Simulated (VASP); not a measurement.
## FrI: single point with r2SCAN

FrI:

```
CELL_PARAMETERS angstrom
0.00000 4.44707 4.44707
4.44707 0.00000 4.44707
4.44707 4.44707 0.00000
ATOMIC_POSITIONS crystal
Fr 0.00000 0.00000 0.00000
I 0.25000 0.25000 0.25000
```

```
Program             : VASP 6.6.1
Task                : single point
Functional          : r2SCAN
Potentials or basis : VASP PAW PBE potentials, release 64 (Fr_sv, I)
Cutoff              : 520 eV
k mesh              : 6 × 6 × 6
Occupations         : gaussian, width 0.05 eV
Spin                : no spin polarisation
```

| Item | Value |
| --- | --- |
| Pressure | 0.0 GPa |
| Band gap on the k mesh | 3.99 eV (least direct gap 4.15 eV) |

Levels at points of the mesh, in eV from the valence-band top:
```csv
k point,band 4,band 5,band 6,band 7,band 8,band 9,band 10,band 11,band 12,band 13
"(0.00, 0.00, 0.00)",-6.06,-6.06,-0.16,-0.16,-0.16,3.99,7.03,7.03,7.90,7.90
"(0.50, 0.00, 0.00)",-6.08,-6.03,-0.24,-0.09,-0.09,5.69,5.98,6.84,6.84,7.93
"(0.50, 0.50, 0.00)",-6.11,-5.98,-0.39,0.00,0.00,5.48,5.98,7.38,7.88,7.88
```

It took 2.3 min on 1 thread of Intel(R) Xeon(R) Platinum 8488C (Sapphire Rapids), on a shared host, peak memory 0.39 GiB.

Caveat: the PAW data sets were made with another functional, which shifts forces and pressure a little; spin-orbit coupling is left out, which moves the levels of the heavy elements. A k mesh can miss the band edges.
